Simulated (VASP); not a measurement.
Set up this calculation in VASP 6.6.1, as the native input.

- Task: single point
- Functional: HSE06
- Potentials or basis: VASP PAW PBE potentials, release 64 (Al, Si, N, C)
- Cutoff: 520 eV
- k mesh: 1 × 1 × 1
- Occupations: fermi-dirac, width 0.05 eV
- Spin: no spin polarisation
- Dipole correction: no
- Grid for exact exchange (PRECFOCK): Fast
- Further INCAR settings: LREAL = Auto; ALGO = Normal; EDIFF = 1e-06; NBANDS = 246
- Share of exact exchange: 0.25
- Screening parameter: 0.2079 1/Å

Crystal: Al5Si3C3N5.

```
Al Si N C
1.0
     9.34612    0.00000    0.00000
     0.00000   10.76155    0.00000
     0.00000    0.00000   10.03220
Al Si N C
30 18 30 18
Direct
  0.16545 0.08397 0.25400
  0.16759 0.07907 0.74001
  0.00617 0.33013 0.24506
  0.49455 0.08889 0.24672
  0.33419 0.33135 0.24577
  0.33979 0.33708 0.74625
  0.16990 0.58346 0.24346
  0.00057 0.83241 0.75070
  0.83945 0.08950 0.24493
  0.66424 0.33242 0.24969
  0.50252 0.58326 0.24744
  0.33256 0.83281 0.24769
  0.33093 0.83320 0.74825
  0.82894 0.58219 0.25535
  0.83026 0.58068 0.74904
  0.66678 0.83731 0.25351
  0.66841 0.83813 0.75024
  0.00796 0.16656 0.99935
  0.32506 0.16956 0.99903
  0.00133 0.66395 0.49813
  0.66619 0.16784 0.49852
  0.50323 0.41917 0.49498
  0.49872 0.41731 0.00270
  0.16568 0.91395 0.49271
  0.16343 0.92084 0.00057
  0.83115 0.41492 0.48535
  0.83295 0.41447 0.01218
  0.66492 0.67089 0.49664
  0.49672 0.91722 0.49970
  0.83542 0.92333 0.49474
  0.99492 0.33464 0.75150
  0.50344 0.08243 0.74445
  0.16538 0.58525 0.74617
  0.00076 0.83335 0.24590
  0.83215 0.08102 0.74982
  0.66822 0.32859 0.75206
  0.50501 0.58369 0.74725
  0.00134 0.16859 0.49836
  0.33370 0.16565 0.49857
  0.16833 0.41717 0.49936
  0.16789 0.41407 0.99870
  0.99028 0.66949 0.00497
  0.67081 0.16273 0.99686
  0.33554 0.66203 0.49856
  0.34354 0.67180 0.99949
  0.66650 0.66935 0.00898
  0.50205 0.91669 0.00378
  0.83591 0.91492 0.00524
  0.00334 0.16746 0.18448
  0.99002 0.17666 0.68850
  0.34543 0.16595 0.69078
  0.16696 0.42088 0.17334
  0.15415 0.41848 0.68602
  0.99925 0.67134 0.18288
  0.00402 0.65592 0.69425
  0.66811 0.15956 0.17075
  0.32987 0.66893 0.17148
  0.83379 0.40763 0.69416
  0.66527 0.67035 0.69448
  0.50249 0.91863 0.17699
  0.50148 0.92352 0.69751
  0.83937 0.91506 0.18519
  0.83340 0.92353 0.68914
  0.16904 0.08352 0.92770
  0.01338 0.33290 0.45006
  0.50535 0.07545 0.93203
  0.32194 0.33040 0.45681
  0.32288 0.34251 0.93306
  0.16553 0.58662 0.93758
  0.99284 0.82685 0.42506
  0.66614 0.33186 0.44088
  0.66757 0.32105 0.93422
  0.33488 0.82112 0.43973
  0.34732 0.83361 0.94563
  0.83368 0.58540 0.44947
  0.83043 0.59056 0.94232
  0.66785 0.83998 0.44308
  0.66556 0.83840 0.94696
  0.32774 0.16641 0.18414
  0.66880 0.16471 0.70012
  0.49784 0.41581 0.19046
  0.51685 0.41996 0.69676
  0.33295 0.65598 0.69034
  0.15797 0.91147 0.19485
  0.16428 0.91121 0.68585
  0.83844 0.41438 0.20113
  0.67054 0.67490 0.18431
  0.16575 0.09418 0.45557
  0.00796 0.34253 0.93009
  0.49173 0.08693 0.44215
  0.17228 0.57617 0.43932
  0.98747 0.82556 0.94442
  0.84365 0.09364 0.43838
  0.82992 0.07539 0.93659
  0.49462 0.59035 0.44165
  0.50545 0.59527 0.93321
```

One way to write it, as run:

POSCAR

```
Al5Si3C3N5
1.0
    9.3461240000      0.0000000000      0.0000000000
    0.0000000000     10.7615490000      0.0000000000
    0.0000000000      0.0000000000     10.0322040000
Al Si N C
30 18 30 18
Direct
    0.1654460000      0.0839670000      0.2539960000
    0.1675940000      0.0790740000      0.7400050000
    0.0061710000      0.3301280000      0.2450570000
    0.4945520000      0.0888940000      0.2467160000
    0.3341880000      0.3313520000      0.2457690000
    0.3397860000      0.3370840000      0.7462480000
    0.1698980000      0.5834620000      0.2434550000
    0.0005720000      0.8324130000      0.7507000000
    0.8394490000      0.0895000000      0.2449250000
    0.6642440000      0.3324180000      0.2496930000
    0.5025210000      0.5832560000      0.2474420000
    0.3325650000      0.8328110000      0.2476880000
    0.3309290000      0.8332010000      0.7482470000
    0.8289360000      0.5821940000      0.2553470000
    0.8302620000      0.5806840000      0.7490440000
    0.6667820000      0.8373130000      0.2535090000
    0.6684120000      0.8381280000      0.7502390000
    0.0079620000      0.1665640000      0.9993450000
    0.3250640000      0.1695640000      0.9990330000
    0.0013310000      0.6639460000      0.4981330000
    0.6661900000      0.1678430000      0.4985180000
    0.5032290000      0.4191720000      0.4949800000
    0.4987220000      0.4173110000      0.0027010000
    0.1656850000      0.9139510000      0.4927140000
    0.1634320000      0.9208390000      0.0005740000
    0.8311470000      0.4149240000      0.4853470000
    0.8329450000      0.4144660000      0.0121780000
    0.6649250000      0.6708940000      0.4966370000
    0.4967150000      0.9172240000      0.4997000000
    0.8354180000      0.9233290000      0.4947440000
    0.9949240000      0.3346380000      0.7515010000
    0.5034400000      0.0824270000      0.7444490000
    0.1653820000      0.5852520000      0.7461730000
    0.0007590000      0.8333550000      0.2458960000
    0.8321480000      0.0810180000      0.7498220000
    0.6682250000      0.3285870000      0.7520600000
    0.5050070000      0.5836910000      0.7472530000
    0.0013440000      0.1685890000      0.4983630000
    0.3337040000      0.1656530000      0.4985660000
    0.1683280000      0.4171720000      0.4993590000
    0.1678890000      0.4140740000      0.9987000000
    0.9902750000      0.6694910000      0.0049670000
    0.6708090000      0.1627270000      0.9968620000
    0.3355370000      0.6620320000      0.4985570000
    0.3435440000      0.6718010000      0.9994940000
    0.6665000000      0.6693460000      0.0089790000
    0.5020490000      0.9166930000      0.0037790000
    0.8359140000      0.9149200000      0.0052420000
    0.0033450000      0.1674570000      0.1844780000
    0.9900170000      0.1766620000      0.6884960000
    0.3454280000      0.1659510000      0.6907770000
    0.1669610000      0.4208770000      0.1733430000
    0.1541470000      0.4184850000      0.6860240000
    0.9992540000      0.6713430000      0.1828850000
    0.0040160000      0.6559240000      0.6942450000
    0.6681140000      0.1595580000      0.1707500000
    0.3298710000      0.6689290000      0.1714810000
    0.8337930000      0.4076260000      0.6941630000
    0.6652660000      0.6703530000      0.6944810000
    0.5024930000      0.9186330000      0.1769870000
    0.5014830000      0.9235160000      0.6975130000
    0.8393690000      0.9150560000      0.1851920000
    0.8333970000      0.9235270000      0.6891360000
    0.1690410000      0.0835220000      0.9277000000
    0.0133820000      0.3329000000      0.4500570000
    0.5053470000      0.0754530000      0.9320350000
    0.3219450000      0.3304030000      0.4568130000
    0.3228790000      0.3425130000      0.9330640000
    0.1655340000      0.5866190000      0.9375820000
    0.9928390000      0.8268520000      0.4250570000
    0.6661350000      0.3318590000      0.4408820000
    0.6675680000      0.3210450000      0.9342220000
    0.3348810000      0.8211180000      0.4397340000
    0.3473170000      0.8336140000      0.9456310000
    0.8336760000      0.5853990000      0.4494720000
    0.8304330000      0.5905570000      0.9423180000
    0.6678510000      0.8399810000      0.4430840000
    0.6655610000      0.8384010000      0.9469560000
    0.3277380000      0.1664130000      0.1841410000
    0.6687990000      0.1647110000      0.7001240000
    0.4978430000      0.4158120000      0.1904570000
    0.5168550000      0.4199550000      0.6967630000
    0.3329540000      0.6559800000      0.6903450000
    0.1579670000      0.9114670000      0.1948500000
    0.1642770000      0.9112110000      0.6858480000
    0.8384400000      0.4143800000      0.2011310000
    0.6705370000      0.6748960000      0.1843100000
    0.1657470000      0.0941800000      0.4555720000
    0.0079610000      0.3425260000      0.9300940000
    0.4917250000      0.0869350000      0.4421490000
    0.1722850000      0.5761670000      0.4393230000
    0.9874720000      0.8255610000      0.9444180000
    0.8436510000      0.0936390000      0.4383770000
    0.8299200000      0.0753910000      0.9365910000
    0.4946180000      0.5903530000      0.4416530000
    0.5054490000      0.5952650000      0.9332060000
```

INCAR.step1

```
PREC = Accurate ; ENCUT = 520
EDIFF = 1E-5 ; ISMEAR = -1
SIGMA = 0.05 ; LREAL = Auto
LASPH = T ; NELM = 80
ALGO = Normal ; ISIF = 2
LWAVE = T ; LCHARG = F
NBANDS = 246 ; GGA = PE
LUSENCCL = F
```

INCAR.step2

```
PREC = Accurate ; ENCUT = 520
EDIFF = 1E-6 ; ISMEAR = -1
SIGMA = 0.05 ; LREAL = Auto
LASPH = T ; NELM = 80
ALGO = Normal ; ISIF = 2
LWAVE = F ; LCHARG = F
GGA = PE ; LHFCALC = T
HFSCREEN = 0.2079 ; PRECFOCK = Fast
NBANDS = 246 ; ISTART = 1
LUSENCCL = F
```

KPOINTS

```
Automatic mesh
0
Gamma
  1 1 1
```

Potentials or basis: VASP PAW PBE potentials, release 64 (Al, Si, N, C).

Command:

```console
$ cat potpaw_PBE.64/Al/POTCAR potpaw_PBE.64/Si/POTCAR potpaw_PBE.64/N/POTCAR potpaw_PBE.64/C/POTCAR > POTCAR
$ cp INCAR.step1 INCAR
$ mpirun -np 1 vasp_gam > vasp.out
$ cp INCAR.step2 INCAR
$ mpirun -np 1 vasp_gam > vasp.out
```

It gave:

```yaml
Pressure: -2.1 GPa
Largest_force: 0.315 eV/Å
Band_gap_on_the_k_mesh: 3.12 eV
```

Caveat: the k points lie up to 0.67 Å⁻¹ apart; the PAW data sets were made with another functional, which shifts forces and pressure a little.

Wall time 11 min on 1 × NVIDIA H100 80GB with 1 thread of AMD EPYC 7R13 Processor (Zen 3) (shared host), peak memory 1.7 GiB.
